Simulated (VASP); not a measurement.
# Mo4S8F in VASP: single point with PBE+D3(BJ)

Aim: the single point of Mo4S8F with PBE+D3(BJ).

All numbers are computed with VASP 6.6.1; they aren't measurements. Logs are shortened: lines on timing, memory, paths and dates and some standing lists are left out, and cuts for length are marked.

## (1) The cell of the first run

The cell holds a slab with vacuum, 13 atoms: a = 3.149 Å, b = 3.149 Å, c = 40.268 Å, α = 90.00°, β = 90.00°, γ = 120.00°.

## (2) Single point, PBE+D3(BJ), collinear spin

INCAR

```
ALGO = Normal ; DIPOL = 0.5 0.5 0.499
EDIFF = 1E-6 ; ENCUT = 520
GGA = PE ; IDIPOL = 3
ISIF = 2 ; ISMEAR = 0
ISPIN = 2 ; IVDW = 12
KPAR = 4 ; LASPH = True
LCHARG = False ; LDIPOL = True
LMAXMIX = 4 ; LORBIT = 11
LREAL = False ; LWAVE = False
MAGMOM = 0 0 0 0 0 0 0 0 0 0 0 0 1 ; NBANDS = 72
NELM = 150 ; PREC = Accurate
SIGMA = 0.05
```

KPOINTS

```
k-points
0
Gamma
  9 9 1
```

POSCAR

```
Mo4S8F
1.0
    3.1493511262      0.0000000000      0.0000000000
   -1.5746755631      2.7274180808      0.0000000000
    0.0000000000      0.0000000000     40.2678641539
S Mo F
8 4 1
Direct
    0.3333333333      0.6666666667      0.2110864377
    0.3333333333      0.6666666667      0.2888589589
    0.6666666667      0.3333333333      0.3612155064
    0.6666666667      0.3333333333      0.4389880277
    0.3333333333      0.6666666667      0.5112736450
    0.3333333333      0.6666666667      0.5890590984
    0.6666666667      0.3333333333      0.6607302112
    0.6666666667      0.3333333333      0.7385081966
    0.6666666667      0.3333333333      0.2499726984
    0.3333333333      0.6666666667      0.4001017671
    0.6666666667      0.3333333333      0.5501615651
    0.3333333333      0.6666666667      0.7004485365
    0.6666666667      0.3333333333      0.7812889878
```

Potentials or basis: VASP PAW PBE potentials, release 64 (S, Mo_sv, F).

The run is started by

```sh
$ cat potpaw_PBE.64/S/POTCAR potpaw_PBE.64/Mo_sv/POTCAR potpaw_PBE.64/F/POTCAR > POTCAR
$ mpirun -np 4 vasp_std > vasp.out
```

OUTCAR:

```text
EDIFF = 1E-6
   ENCUT = 520
   GGA = PE
   ISIF = 2
   ISMEAR = 0
   ISPIN = 2
   IVDW = 12
   LASPH = True
   LORBIT = 11
   LREAL = False
   NELM = 150
   PREC = Accurate
 IVDW          = 12

 ion  position               nearest neighbor table
   1  0.333  0.667  0.211-   9 2.40   9 2.40   9 2.40
   2  0.333  0.667  0.289-   9 2.40   9 2.40   9 2.40
   3  0.667  0.333  0.361-  10 2.40  10 2.40  10 2.40
   4  0.667  0.333  0.439-  10 2.40  10 2.40  10 2.40
   5  0.333  0.667  0.511-  11 2.40  11 2.40  11 2.40
   6  0.333  0.667  0.589-  11 2.40  11 2.40  11 2.40
   7  0.667  0.333  0.661-  12 2.42  12 2.42  12 2.42
   8  0.667  0.333  0.739-  13 1.72  12 2.38  12 2.38  12 2.38
   9  0.667  0.333  0.250-   2 2.40   2 2.40   2 2.40   1 2.40   1 2.40   1 2.40
  10  0.333  0.667  0.400-   4 2.40   4 2.40   4 2.40   3 2.40   3 2.40   3 2.40
  11  0.667  0.333  0.550-   5 2.40   5 2.40   5 2.40   6 2.40   6 2.40   6 2.40
  12  0.333  0.667  0.700-   8 2.38   8 2.38   8 2.38   7 2.42   7 2.42   7 2.42
  13  0.667  0.333  0.781-   8 1.72

  LATTYP: Found a hexagonal cell.
 ALAT       =     3.1493511262
 C/A-ratio  =    12.7860827644

  Lattice vectors:

 A1 = (   3.1493511262,   0.0000000000,   0.0000000000)
 A2 = (  -1.5746755631,   2.7274180808,   0.0000000000)
 A3 = (   0.0000000000,   0.0000000000,  40.2678641539)

Analysis of symmetry for initial positions (statically):
=====================================================================
 Subroutine PRICEL returns:
 Original cell was already a primitive cell.

 Routine SETGRP: Setting up the symmetry group for a
 hexagonal supercell.

 Subroutine GETGRP returns: Found  6 space group operations
 (whereof  6 operations were pure point group operations)
 out of a pool of 24 trial point group operations.

The static configuration has the point symmetry C_3v.

Analysis of symmetry for dynamics (positions and initial velocities):
=====================================================================
 Subroutine PRICEL returns:
 Original cell was already a primitive cell.

 Routine SETGRP: Setting up the symmetry group for a
 hexagonal supercell.

 Subroutine GETGRP returns: Found  6 space group operations
 (whereof  6 operations were pure point group operations)
 out of a pool of 24 trial point group operations.

The dynamic configuration has the point symmetry C_3v.

Analysis of structural, dynamic, and magnetic symmetry:
=====================================================================
 Subroutine PRICEL returns:
 Original cell was already a primitive cell.

 Routine SETGRP: Setting up the symmetry group for a
 hexagonal supercell.

 Subroutine GETGRP returns: Found  6 space group operations
 (whereof  6 operations were pure point group operations)
 out of a pool of 24 trial point group operations.

The overall configuration has the point symmetry C_3v.

 Subroutine INISYM returns: Found  6 space group operations
 (whereof  6 operations are pure point group operations),
 and found     1 'primitive' translations

----------------------------------------------------------------------------------------

                                     Primitive cell

  volume of cell :     345.8847

  direct lattice vectors                    reciprocal lattice vectors
     3.149351126  0.000000000  0.000000000     0.317525725  0.183323563  0.000000000
    -1.574675563  2.727418081  0.000000000     0.000000000  0.366647126  0.000000000
     0.000000000  0.000000000 40.267864154     0.000000000  0.000000000  0.024833699

  length of vectors
     3.149351126  3.149351126 40.267864154     0.366647126  0.366647126  0.024833699

  position of ions in fractional coordinates (direct lattice)
     0.333333333  0.666666667  0.211086438
     0.333333333  0.666666667  0.288858959
     0.666666667  0.333333333  0.361215506
     0.666666667  0.333333333  0.438988028
     0.333333333  0.666666667  0.511273645
     0.333333333  0.666666667  0.589059098
     0.666666667  0.333333333  0.660730211
     0.666666667  0.333333333  0.738508197
     0.666666667  0.333333333  0.249972698
     0.333333333  0.666666667  0.400101767
     0.666666667  0.333333333  0.550161565
     0.333333333  0.666666667  0.700448536
     0.666666667  0.333333333  0.781288988

  ion indices of the primitive-cell ions
[... 48 lines left out ...]
  0.111111  0.111111  0.000000      6.000000
  0.222222  0.111111  0.000000     12.000000
  0.333333  0.111111  0.000000     12.000000
  0.444444  0.111111  0.000000      6.000000
  0.222222  0.222222  0.000000      6.000000
  0.333333  0.222222  0.000000     12.000000
  0.333333  0.333333  0.000000      2.000000
   k-points           NKPTS =     12   k-points in BZ     NKDIM =     12   number of bands    NBANDS=     72
   number of dos      NEDOS =    301   number of ions     NIONS =     13
   total plane-waves  NPLWV = 172800
   dimension x,y,z NGX =    24 NGY =   24 NGZ =  300
   dimension x,y,z NGXF=    48 NGYF=   48 NGZF=  600
   ions per type =               8   4   1
   NGX,Y,Z   is equivalent  to a cutoff of  12.67, 12.67, 12.39 a.u.
   NGXF,Y,Z  is equivalent  to a cutoff of  25.34, 25.34, 24.77 a.u.
 SYSTEM =  unknown system
   PREC   = accura    normal or accurate (medium, high low for compatibility)
   ISTART =      0    job   : 0-new  1-cont  2-samecut
   ICHARG =      2    charge: 1-file 2-atom 10-const
   ISPIN  =      2    spin polarized calculation?
   LNONCOLLINEAR =      F non collinear calculations
   LSORBIT =      F    spin-orbit coupling
   LASPH  =      T    aspherical Exc in radial PAW
   ENCUT  =  520.0 eV  38.22 Ry    6.18 a.u.   5.86  5.86 74.87*2*pi/ulx,y,z
   NELM   =    150;   NELMIN=  2; NELMDL= -5     # of ELM steps
   EDIFF  = 0.1E-05   stopping-criterion for ELM
   LREAL  =      F    real-space projection
   EDIFFG = 0.1E-04   stopping-criterion for IOM
   NSW    =      0    number of steps for IOM
   IBRION =     -1    ionic relax: 0-MD 1-quasi-New 2-CG
   NFREE  =      0    steps in history (QN), initial steepest desc. (CG)
   ISIF   =      2    stress and relaxation
   ISYM   =      2    0-nonsym 1-usesym 2-fastsym
   POTIM  = 0.5000    time-step for ionic-motion
   TEBEG  =    0.0;   TEEND  =   0.0 temperature during run
   PSTRESS=    0.0 pullay stress
   NELECT =     111.0000    total number of electrons
   NUPDOWN=      -1.0000    fix difference up-down
   EMIN   =  10.00;   EMAX   =-10.00  energy-range for DOS
   EFERMI =   0.00;   METHOD = LEGACY
   ISMEAR =     0;   SIGMA  =   0.05  broadening in eV -4-tet -1-fermi 0-gaus
   EFERMI_NEDOS =   21; number of points for ismear=-14 and -15
   IALGO  =     38    algorithm
   IMIX   =      4    mixing-type and parameters
     AMIX     =   0.40;   BMIX     =  1.00
     AMIX_MAG =   1.60;   BMIX_MAG =  1.00
  volume/ion in A,a.u.               =      26.61       179.55
  Fermi-wavevector in a.u.,A,eV,Ry     =   1.120827  2.118056 17.092370  1.256254
  Thomas-Fermi vector in A             =   2.257477
   LORBIT       =     11    0 simple, 1 ext, 2 COOP (PROOUT), +10 PAW based schemes
   GGA     = PE    functional components
   LHFCALC =     F    Hartree Fock is set to
   AEXX    =    0.0000 exact exchange contribution
   IVDW    =    12    specifies the selected vdW correction
   LEPSILON=     F    determine dielectric tensor
   LRPA    =     F    only Hartree local field effects (RPA)
 spin polarized calculation
 Gauss-broadening in eV      SIGMA  =   0.05
  energy-cutoff  :      520.00
  volume of cell :      345.88
 maximum number of plane-waves:      9362
 NGX is ok and might be reduce to    24
   NGX = 11   NGY = 11   NGZ =149

 dipolmoment           0.000000      0.000000     -0.002300 electrons x Angstroem

 number of electron     110.9999997 magnetization       0.2239684

 dipolmoment           0.000000      0.000000      0.096516 electrons x Angstroem

 Free energy of the ion-electron system (eV)
  ---------------------------------------------------
  ext. energy  EPLUGINS =         0.00000000
  ---------------------------------------------------
  free energy    TOTEN  =       -89.35614988 eV

  energy without entropy =      -89.35177150  energy(sigma->0) =      -89.35396069

 E-fermi :   2.5171     XC(G=0):  -7.1264

 val. band max:        2.5050272722   @ k =   0.3333   0.1111   0.0000
 cond. band min:       2.5352399455   @ k =   0.2222   0.1111   0.0000
 fundamental gap:      0.0302126733
 Fermi energy:         2.5171132208

 spin component 1

 k-point     1 :       0.0000    0.0000    0.0000
  band No.  band energies     occupation
      1     -59.2353      1.00000
      2     -59.0610      1.00000
      3     -59.0580      1.00000
      4     -59.0551      1.00000
      5     -33.4655      1.00000
      6     -33.2248      1.00000
[... 829 lines left out ...]
     66       5.3429      0.00000
     67       5.3849      0.00000
 Fermi energy:         2.5171132208

 spin component 2

 k-point     1 :       0.0000    0.0000    0.0000
  band No.  band energies     occupation
      1     -59.1948      1.00000
      2     -59.0594      1.00000
      3     -59.0579      1.00000
      4     -59.0551      1.00000
      5     -33.4333      1.00000
      6     -33.2230      1.00000
[... 829 lines left out ...]
     66       5.3431      0.00000
     67       5.3851      0.00000
 [bands above 67 left out]

------------------------ aborting loop because EDIFF is reached ----------------------------------------

 vacuum level on the upper side and lower side of the slab       (xc-potential included)         0.969        -1.039

 Edisp (eV)   -4.99038

 E8    (eV) :    -2.0355

  FORCE on cell =-STRESS in cart. coord.  units (eV):
  Direction    XX          YY          ZZ          XY          YZ          ZX
  --------------------------------------------------------------------------------------
  -------------------------------------------------------------------------------------
  Total       0.92542     0.92542     0.03405    -0.00000     0.00000    -0.00000
  in kB       4.28666     4.28666     0.15771    -0.00000     0.00000    -0.00000
  external pressure =        2.91 kB  Pullay stress =        0.00 kB

 VOLUME and BASIS-vectors are now :
 -----------------------------------------------------------------------------
  energy-cutoff  :      520.00
  volume of cell :      345.88
      direct lattice vectors                 reciprocal lattice vectors
     3.149351126  0.000000000  0.000000000     0.317525725  0.183323563  0.000000000
    -1.574675563  2.727418081  0.000000000     0.000000000  0.366647126  0.000000000
     0.000000000  0.000000000 40.267864154     0.000000000  0.000000000  0.024833699

 POSITION                                       TOTAL-FORCE (eV/Angst)
 -----------------------------------------------------------------------------------
     -0.00000      1.81828      8.50000         0.000000     -0.000000     -0.032373
     -0.00000      1.81828     11.63173        -0.000000     -0.000000      0.003432
      1.57468      0.90914     14.54538        -0.000000     -0.000000      0.015140
      1.57468      0.90914     17.67711        -0.000000      0.000000     -0.014432
     -0.00000      1.81828     20.58790         0.000000     -0.000000      0.013858
     -0.00000      1.81828     23.72015         0.000000     -0.000000     -0.012420
      1.57468      0.90914     26.60619        -0.000000      0.000000      0.015479
      1.57468      0.90914     29.73815         0.000000     -0.000000     -0.070794
      1.57468      0.90914     10.06587         0.000000      0.000000      0.023325
     -0.00000      1.81828     16.11124         0.000000     -0.000000      0.000946
      1.57468      0.90914     22.15383        -0.000000     -0.000000      0.000907
     -0.00000      1.81828     28.20557        -0.000000     -0.000000     -0.028145
      1.57468      0.90914     31.46084        -0.000000      0.000000      0.085078
 -----------------------------------------------------------------------------------
    total drift:                               -0.000000      0.000000     -0.000828

  FREE ENERGIE OF THE ION-ELECTRON SYSTEM (eV)
  ---------------------------------------------------
  free  energy   TOTEN  =       -94.3465313187 eV

  energy  without entropy=      -94.3421529368  energy(sigma->0) =      -94.34434213

 vacuum level on the upper side and lower side of the slab         9.579         7.544

 total charge

# of ion       s       p       d       tot
------------------------------------------
    1        1.364   2.345   0.000   3.708
    2        1.366   2.344   0.000   3.709
    3        1.366   2.343   0.000   3.709
    4        1.366   2.343   0.000   3.709
    5        1.366   2.343   0.000   3.709
    6        1.366   2.342   0.000   3.708
    7        1.368   2.325   0.000   3.692
    8        1.375   2.218   0.000   3.593
    9        2.294   6.225   3.963  12.482
   10        2.294   6.225   3.965  12.484
   11        2.294   6.225   3.966  12.484
   12        2.287   6.210   4.024  12.520
   13        1.761   4.249   0.000   6.010
--------------------------------------------------
tot         21.863  47.735  15.918  85.516

 magnetization (x)

# of ion       s       p       d       tot
------------------------------------------
    1        0.000   0.000   0.000   0.000
    2        0.000   0.000   0.000   0.000
    3        0.000   0.000   0.000   0.000
    4        0.000   0.000   0.000   0.000
    5       -0.000   0.000   0.000   0.000
    6        0.000   0.000   0.000   0.001
    7        0.000   0.007   0.000   0.007
    8        0.015   0.037   0.000   0.052
    9       -0.000   0.000   0.000   0.000
   10        0.000   0.000   0.000   0.000
   11        0.000   0.000   0.002   0.002
   12        0.003   0.002   0.057   0.062
   13        0.001   0.045   0.000   0.046
--------------------------------------------------
tot          0.020   0.091   0.060   0.171
```

It took 20 min on 4 MPI ranks of Intel Xeon Platinum 8559C (Emerald Rapids), shared host; peak memory 0.83 GiB.

What came out:

```
Free energy                                           : -94.3465 eV
Largest force                                         : 0.085 eV/Å
Net moment                                            : 0.22 μB per cell
Site moments                                          : S +0.00, +0.01, +0.05 (each value once); Mo +0.00, +0.06 (each value once); F +0.05 μB
Valence electrons inside the program's atomic spheres : S 3.71, 3.69, 3.59 (each value once); Mo 12.48, 12.52 (each value once); F 6.01
Dispersion energy per atom                            : -0.384 eV
```

Forces in eV/Å, atoms in the order of the input:
```
S    0.000  0.000 -0.032
S    0.000  0.000  0.003
S    0.000  0.000  0.015
S    0.000  0.000 -0.014
S    0.000  0.000  0.014
S    0.000  0.000 -0.012
S    0.000  0.000  0.015
S    0.000  0.000 -0.071
Mo   0.000  0.000  0.023
Mo   0.000  0.000  0.001
Mo   0.000  0.000  0.001
Mo   0.000  0.000 -0.028
F    0.000  0.000  0.085
```

Levels at points of the mesh, in eV from the Fermi level:
Spin up:
```
           k point  band 51  band 52  band 53  band 54  band 55  band 56  band 57  band 58  band 59  band 60
(0.00, 0.00, 0.00)    -2.13    -1.41    -0.81    -0.37    -0.12     1.36     1.73     1.73     1.96     1.96
```
Spin down:
```csv
k point,band 53,band 54,band 55,band 56,band 57,band 58
"(0.00, 0.00, 0.00)",-0.80,-0.37,-0.12,1.46,1.78,1.78
```
